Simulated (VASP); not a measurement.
Input of a VASP 6.6.1 run:

The input INCAR:

```
SYSTEM = Co2W
PREC     = Accurate       ! precision mode
ENCUT    = 520            ! plane-wave cutoff, eV
EDIFF    = 1E-7           ! SCF threshold, eV
ISMEAR   = 0              ! smearing method
SIGMA    = 0.1            ! smearing width, eV
LREAL    = .False.        ! projectors in reciprocal space
LASPH    = .True.         ! aspherical terms in the spheres
NELM     = 150            ! most SCF steps
ALGO     = Normal         ! electronic algorithm
ISIF     = 2              ! what is computed and relaxed
LWAVE    = .False.        ! write WAVECAR
LCHARG   = .False.        ! write CHGCAR
ISPIN    = 2              ! spin polarisation
MAGMOM   = 3 3 3 3 0 0    ! initial moments
LORBIT   = 11             ! projections on sites
LMAXMIX  = 4              ! l up to which the mixer works
GGA      = PE             ! functional
NBANDS   = 45             ! bands
```

KPOINTS

```
regular mesh
0
Gamma
  6 6 2
  0 0 0
```

The input POSCAR:

```
Co2W
1.0
    2.6287426500      0.0000000000      0.0000000000
   -1.3143713300      2.2765579200      0.0000000000
    0.0000000000      0.0000000000     12.7842274800
Co W
4 2
Direct
    0.6666666700      0.3333333300      0.5833333300
    0.6666666700      0.3333333300      0.9166666700
    0.3333333300      0.6666666700      0.0833333300
    0.3333333300      0.6666666700      0.4166666700
    0.6666666700      0.3333333300      0.2500000000
    0.3333333300      0.6666666700      0.7500000000
```

Potentials or basis: VASP PAW PBE potentials, release 64 (Co, W_sv).

Launch:

```bash
$ cat potpaw_PBE.64/Co/POTCAR potpaw_PBE.64/W_sv/POTCAR > POTCAR
$ mpirun -np 1 vasp_std > vasp.out
```

Task: What does it give for the pressure?

Result: 1.0 GPa.

Task: Predict the largest force.

Result: 0.476 eV/Å.

Stress tensor (GPa, compression positive):
```
 5.97  0.00  0.00
 0.00  5.97  0.00
 0.00  0.00 -8.99
```

Caveat: the k points lie up to 0.46 Å⁻¹ apart.

Cost: the PBE single point behind this (6 atoms in its input) took 1.7 min of wall time on one MPI rank of Intel Xeon 6975P-C (Granite Rapids). The host was shared with other jobs.
